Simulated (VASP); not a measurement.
# KF (P6_3/mmc) in VASP: settings compared

The runs below take KF through single point, with PBE, r2SCAN.

Everything below comes from runs of VASP 6.6.1. Logs are shortened: lines on timing, memory, paths and dates and some standing lists are left out, and cuts for length are marked.

## (1) The cell of the first run

Symmetry: P6_3/mmc, No. 194, hexagonal system. The conventional cell has a = 4.350 Å, b = 4.350 Å, c = 5.333 Å, α = 90.00°, β = 90.00°, γ = 120.00°. K (site symmetry -6m2) has 5 F at 2.51 to 2.67 Å within 3.3 Å. F (site symmetry -6m2) has 5 K at 2.51 to 2.67 Å within 3.3 Å.

## (2) Single point, PBE (epitaxial xy strain -3.0%)

Contents of INCAR:

```
  ALGO = Normal
  EDIFF = 1E-7
  ENCUT = 520
  GGA = PE
  ISIF = 2
  ISMEAR = -1
  LASPH = True
  LCHARG = False
  LREAL = False
  LWAVE = False
  NBANDS = 24
  NELM = 100
  PREC = Accurate
  SIGMA = 0.02
```

Contents of KPOINTS:

```
k-points
0
Gamma
  6 6 6
```

Contents of POSCAR:

```
KF
1.0
    4.3504521506      0.0000000000      0.0000000000
   -2.1752260753      3.7676020804      0.0000000000
    0.0000000000      0.0000000000      5.3325079667
K F
2 2
Direct
    0.3333333333      0.6666666667     -0.0625000000
    0.6666666667      0.3333333333      0.4375000000
    0.3333333333      0.6666666667      0.4375000000
    0.6666666667      0.3333333333      0.9375000000
```

Potentials or basis: VASP PAW PBE potentials, release 64 (K_sv, F).

Started as:

```console
$ cat potpaw_PBE.64/K_sv/POTCAR potpaw_PBE.64/F/POTCAR > POTCAR
$ mpirun -np 1 vasp_std > vasp.out
```

OUTCAR:

```text
EDIFF = 1E-7
   ENCUT = 520
   GGA = PE
   ISIF = 2
   ISMEAR = -1
   LASPH = True
   LREAL = False
   NELM = 100
   PREC = Accurate

 ion  position               nearest neighbor table
   1  0.333  0.667  0.938-   4 2.51   4 2.51   4 2.51   3 2.67   3 2.67   2 3.66   2 3.66   2 3.66
                             2 3.66   2 3.66   2 3.66
   2  0.667  0.333  0.438-   3 2.51   3 2.51   3 2.51   4 2.67   4 2.67   1 3.66   1 3.66   1 3.66
                             1 3.66   1 3.66   1 3.66
   3  0.333  0.667  0.438-   2 2.51   2 2.51   2 2.51   1 2.67   1 2.67
   4  0.667  0.333  0.938-   1 2.51   1 2.51   1 2.51   2 2.67   2 2.67

  LATTYP: Found a hexagonal cell.
 ALAT       =     4.3504521506
 C/A-ratio  =     1.2257364941

  Lattice vectors:

 A1 = (   4.3504521506,   0.0000000000,   0.0000000000)
 A2 = (  -2.1752260753,   3.7676020804,   0.0000000000)
 A3 = (   0.0000000000,   0.0000000000,   5.3325079667)

Analysis of symmetry for initial positions (statically):
=====================================================================
 Subroutine PRICEL returns:
 Original cell was already a primitive cell.

 Routine SETGRP: Setting up the symmetry group for a
 hexagonal supercell.

 Subroutine GETGRP returns: Found 24 space group operations
 (whereof  6 operations were pure point group operations)
 out of a pool of 24 trial point group operations.

The static configuration has the point symmetry C_3v.
 The point group associated with its full space group is D_6h.

Analysis of symmetry for dynamics (positions and initial velocities):
=====================================================================
 Subroutine PRICEL returns:
 Original cell was already a primitive cell.

 Routine SETGRP: Setting up the symmetry group for a
 hexagonal supercell.

 Subroutine GETGRP returns: Found 24 space group operations
 (whereof  6 operations were pure point group operations)
 out of a pool of 24 trial point group operations.

The dynamic configuration has the point symmetry C_3v.
 The point group associated with its full space group is D_6h.

 Subroutine INISYM returns: Found 24 space group operations
 (whereof  6 operations are pure point group operations),
 and found     1 'primitive' translations

----------------------------------------------------------------------------------------

                                     Primitive cell

  volume of cell :      87.4039

  direct lattice vectors                    reciprocal lattice vectors
     4.350452151  0.000000000  0.000000000     0.229861165  0.132710406  0.000000000
    -2.175226075  3.767602080  0.000000000     0.000000000  0.265420811  0.000000000
     0.000000000  0.000000000  5.332507967     0.000000000  0.000000000  0.187529021

  length of vectors
     4.350452151  4.350452151  5.332507967     0.265420811  0.265420811  0.187529021

  position of ions in fractional coordinates (direct lattice)
     0.333333333  0.666666667  0.937500000
     0.666666667  0.333333333  0.437500000
     0.333333333  0.666666667  0.437500000
     0.666666667  0.333333333  0.937500000

  ion indices of the primitive-cell ions
   primitive index   ion index
                 1           1
                 2           2
                 3           3
                 4           4

----------------------------------------------------------------------------------------

 KPOINTS: k-points

Automatic generation of k-mesh.
 Grid dimensions read from file:
 generate k-points for:    6    6    6

 Generating k-lattice:

  Cartesian coordinates                     Fractional coordinates (reciprocal lattice)
     0.038310194  0.022118401  0.000000000     0.166666667  0.000000000  0.000000000
     0.000000000  0.044236802  0.000000000     0.000000000  0.166666667  0.000000000
     0.000000000  0.000000000  0.031254837     0.000000000  0.000000000  0.166666667

  Length of vectors
     0.044236802  0.044236802  0.031254837

  Shift w.r.t. Gamma in fractional coordinates (k-lattice)
     0.000000000  0.000000000  0.000000000

 Subroutine IBZKPT returns following result:
 ===========================================

 Found     28 irreducible k-points:

 Following reciprocal coordinates:
            Coordinates               Weight
  0.000000  0.000000  0.000000      1.000000
  0.166667  0.000000  0.000000      6.000000
  0.333333  0.000000  0.000000      6.000000
  0.500000  0.000000  0.000000      3.000000
  0.166667  0.166667  0.000000      6.000000
  0.333333  0.166667  0.000000     12.000000
[... 16 lines left out ...]
  0.166667  0.000000  0.500000      6.000000
  0.333333  0.000000  0.500000      6.000000
 [... further k-points ...]
   k-points           NKPTS =     28   k-points in BZ     NKDIM =     28   number of bands    NBANDS=     24
   number of dos      NEDOS =    301   number of ions     NIONS =      4
   total plane-waves  NPLWV =  40960
   dimension x,y,z NGX =    32 NGY =   32 NGZ =   40
   dimension x,y,z NGXF=    64 NGYF=   64 NGZF=   80
   ions per type =               2   2
   NGX,Y,Z   is equivalent  to a cutoff of  12.23, 12.23, 12.47 a.u.
   NGXF,Y,Z  is equivalent  to a cutoff of  24.46, 24.46, 24.94 a.u.
 SYSTEM =  unknown system
   PREC   = accura    normal or accurate (medium, high low for compatibility)
   ISTART =      0    job   : 0-new  1-cont  2-samecut
   ICHARG =      2    charge: 1-file 2-atom 10-const
   ISPIN  =      1    spin polarized calculation?
   LNONCOLLINEAR =      F non collinear calculations
   LSORBIT =      F    spin-orbit coupling
   LASPH  =      T    aspherical Exc in radial PAW
   ENCUT  =  520.0 eV  38.22 Ry    6.18 a.u.   8.09  8.09  9.91*2*pi/ulx,y,z
   NELM   =    100;   NELMIN=  2; NELMDL= -5     # of ELM steps
   EDIFF  = 0.1E-06   stopping-criterion for ELM
   LREAL  =      F    real-space projection
   EDIFFG = 0.1E-05   stopping-criterion for IOM
   NSW    =      0    number of steps for IOM
   IBRION =     -1    ionic relax: 0-MD 1-quasi-New 2-CG
   NFREE  =      0    steps in history (QN), initial steepest desc. (CG)
   ISIF   =      2    stress and relaxation
   ISYM   =      2    0-nonsym 1-usesym 2-fastsym
   POTIM  = 0.5000    time-step for ionic-motion
   TEBEG  =    0.0;   TEEND  =   0.0 temperature during run
   PSTRESS=    0.0 pullay stress
   NELECT =      32.0000    total number of electrons
   NUPDOWN=      -1.0000    fix difference up-down
   EMIN   =  10.00;   EMAX   =-10.00  energy-range for DOS
   EFERMI =   0.00;   METHOD = LEGACY
   ISMEAR =    -1;   SIGMA  =   0.02  broadening in eV -4-tet -1-fermi 0-gaus
   EFERMI_NEDOS =   21; number of points for ismear=-14 and -15
   IALGO  =     38    algorithm
   IMIX   =      4    mixing-type and parameters
     AMIX     =   0.40;   BMIX     =  1.00
     AMIX_MAG =   1.60;   BMIX_MAG =  1.00
  volume/ion in A,a.u.               =      21.85       147.46
  Fermi-wavevector in a.u.,A,eV,Ry     =   1.171155  2.213163 18.661817  1.371605
  Thomas-Fermi vector in A             =   2.307603
   LORBIT       =      0    0 simple, 1 ext, 2 COOP (PROOUT), +10 PAW based schemes
   GGA     = PE    functional components
   LHFCALC =     F    Hartree Fock is set to
   AEXX    =    0.0000 exact exchange contribution
   IVDW    =     0    specifies the selected vdW correction
   LEPSILON=     F    determine dielectric tensor
   LRPA    =     F    only Hartree local field effects (RPA)
 non-spin polarized calculation
  energy-cutoff  :      520.00
  volume of cell :       87.40
 maximum number of plane-waves:      2376
   NGX = 17   NGY = 17   NGZ = 19

 number of electron      31.9999971 magnetization

 Free energy of the ion-electron system (eV)
  ---------------------------------------------------
  ext. energy  EPLUGINS =         0.00000000
  ---------------------------------------------------
  free energy    TOTEN  =       -16.36420570 eV

  energy without entropy =      -16.36420570  energy(sigma->0) =      -16.36420570

 E-fermi :  -2.8204     XC(G=0):  -7.6198

 val. band max:       -3.2532749304   @ k =   0.3333   0.3333   0.0000
 cond. band min:       2.3194621226   @ k =   0.0000   0.0000   0.0000
 fundamental gap:      5.5727370530
 Fermi energy:        -2.8204151736

 k-point     1 :       0.0000    0.0000    0.0000
  band No.  band energies     occupation
      1     -29.2700      2.00000
      2     -29.1404      2.00000
      3     -21.9412      2.00000
      4     -21.9093      2.00000
      5     -13.0917      2.00000
      6     -12.8112      2.00000
[... 16 lines left out ...]
     23       8.1516      0.00000
     24       8.6819      0.00000

 k-point     2 :       0.1667    0.0000    0.0000
  band No.  band energies     occupation
      1     -29.2564      2.00000
      2     -29.1419      2.00000
      3     -21.9601      2.00000
      4     -21.9318      2.00000
      5     -13.0529      2.00000
      6     -12.8386      2.00000
[... 16 lines left out ...]
     23       8.2958      0.00000
     24       9.1372      0.00000

 k-point     3 :       0.3333    0.0000    0.0000
  band No.  band energies     occupation
      1     -29.2246      2.00000
      2     -29.1494      2.00000
      3     -21.9970      2.00000
      4     -21.9772      2.00000
      5     -12.9547      2.00000
      6     -12.8888      2.00000
[... 16 lines left out ...]
     23       8.4207      0.00000
     24       8.6535      0.00000
[... 514 lines left out ...]
 k-point    23 :       0.1667    0.0000    0.5000
  band No.  band energies     occupation
      1     -29.1967      2.00000
      2     -29.1967      2.00000
      3     -21.9712      2.00000
      4     -21.9712      2.00000
      5     -12.7320      2.00000
      6     -12.7320      2.00000
[... 16 lines left out ...]
     23       9.1232      0.00000
     24       9.1232      0.00000

 k-point    24 :       0.3333    0.0000    0.5000
  band No.  band energies     occupation
      1     -29.1841      2.00000
      2     -29.1841      2.00000
      3     -22.0127      2.00000
      4     -22.0127      2.00000
      5     -12.7599      2.00000
      6     -12.7599      2.00000
[... 16 lines left out ...]
     23       8.5818      0.00000
     24       8.5818      0.00000

 [... further k-points ...]

------------------------ aborting loop because EDIFF is reached ----------------------------------------

  FORCE on cell =-STRESS in cart. coord.  units (eV):
  Direction    XX          YY          ZZ          XY          YZ          ZX
  --------------------------------------------------------------------------------------
  -------------------------------------------------------------------------------------
  Total        1.9089516      1.9089516      0.9082484      0.0000000      0.0000000     -0.0000000
  in kB       34.9924678     34.9924678     16.6488511      0.0000000      0.0000000     -0.0000000
  external PRESSURE =      28.8779289 kB  Pullay stress =       0.0000000 kB

 VOLUME and BASIS-vectors are now :
 -----------------------------------------------------------------------------
  energy-cutoff  :      520.00
  volume of cell :       87.40
      direct lattice vectors                 reciprocal lattice vectors
     4.350452151  0.000000000  0.000000000     0.229861165  0.132710406  0.000000000
    -2.175226075  3.767602080  0.000000000     0.000000000  0.265420811  0.000000000
     0.000000000  0.000000000  5.332507967     0.000000000  0.000000000  0.187529021

 POSITION                                       TOTAL-FORCE (eV/Angst)
 -----------------------------------------------------------------------------------
     -0.00000      2.51173      4.99923         0.000000     -0.000000     -0.000000
      2.17523      1.25587      2.33297         0.000000     -0.000000      0.000000
     -0.00000      2.51173      2.33297        -0.000000     -0.000000      0.000000
      2.17523      1.25587      4.99923         0.000000      0.000000      0.000000
 -----------------------------------------------------------------------------------
    total drift:                               -0.000000      0.000000      0.000000

  FREE ENERGIE OF THE ION-ELECTRON SYSTEM (eV)
  ---------------------------------------------------
  free  energy   TOTEN  =       -16.3642057049 eV

  energy  without entropy=      -16.3642057048  energy(sigma->0) =      -16.36420570
```

Run time: 34 s. Hardware: 1 thread of Intel Xeon Platinum 8488C (Sapphire Rapids), shared host; peak memory 0.21 GiB.

What came out:

| Quantity | Value |
| --- | --- |
| Free energy | -16.3642 eV |
| Pressure | 2.9 GPa |
| Band gap on the k mesh | 5.57 eV (least direct gap 5.58 eV) |

Stress tensor (GPa, compression positive):
```
3.50 0.00 0.00
0.00 3.50 0.00
0.00 0.00 1.66
```

Levels at points of the mesh, in eV from the valence-band top:
```csv
k point,band 13,band 14,band 15,band 16,band 17,band 18,band 19,band 20
"(0.00, 0.00, 0.00)",-0.29,-0.29,-0.17,-0.01,5.57,10.04,10.73,10.73
"(0.50, 0.00, 0.00)",-0.15,-0.12,-0.11,-0.07,7.56,8.92,9.45,9.75
"(0.00, 0.00, 0.50)",-0.33,-0.33,-0.33,-0.33,7.21,7.21,11.27,11.27
"(0.50, 0.00, 0.50)",-0.30,-0.30,-0.12,-0.12,8.19,8.19,11.10,11.10
```

Caveat: the cell differs from its parent crystal (epitaxial xy strain -3.0%); the structure was generated, so it needn't be the stable form of KF.

(Part 1 of 2 ends here.)
